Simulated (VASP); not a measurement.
A run of VASP 6.6.1 is set up as follows.

Contents of INCAR:

```
PREC     = Accurate       # precision mode
ENCUT    = 500            # plane-wave cutoff, eV
EDIFF    = 1E-6           # SCF threshold, eV
ISMEAR   = -1             # smearing method
SIGMA    = 0.1            # smearing width, eV
LREAL    = False          # projectors in reciprocal space
LASPH    = True           # aspherical terms in the spheres
NELM     = 120            # most SCF steps
ALGO     = Normal         # electronic algorithm
ISIF     = 2              # what is computed and relaxed
LWAVE    = False          # write WAVECAR
LCHARG   = False          # write CHGCAR
NBANDS   = 20             # bands
GGA_COMPAT= False
```

KPOINTS

```
regular mesh
0
Gamma
  8 8 1
```

Contents of POSCAR:

```
Se
1.0
    3.3210630000      0.0000000000      0.0000000000
   -1.6605310000      2.8761250000      0.0000000000
    0.0000000000      0.0000000000     22.8938070000
Se
4
Direct
    0.3333333333      0.6666666667      0.2202380000
    0.6666666667      0.3333333333      0.9242390000
    0.3333333333      0.6666666667      0.0757610000
    0.6666666667      0.3333333333      0.7797620000
```

Potentials or basis: VASP PAW LDA potentials, release 64 (Se).

The run is started by

```bash
$ cat potpaw_LDA.64/Se/POTCAR > POTCAR
$ mpirun -np 1 vasp_std > vasp.out
```

Q: Predict the band gap on the k mesh.

A: Zero (bands 12 and 13 overlap by 2.97 eV).

Q: Predict the largest force.

A: 0.883 eV/Å.

Forces in eV/Å, atoms in the order of the input:
```
Se   0.000  0.000 -0.883
Se   0.000  0.000 -0.559
Se   0.000  0.000  0.559
Se   0.000  0.000  0.883
```

Caveat: there is no dipole correction, which matters where the two faces differ.

Timing: the LDA single point behind this (4 atoms in its input) took 54 s on one MPI rank of Intel Xeon 8259CL. The host was shared, so the time is rough.
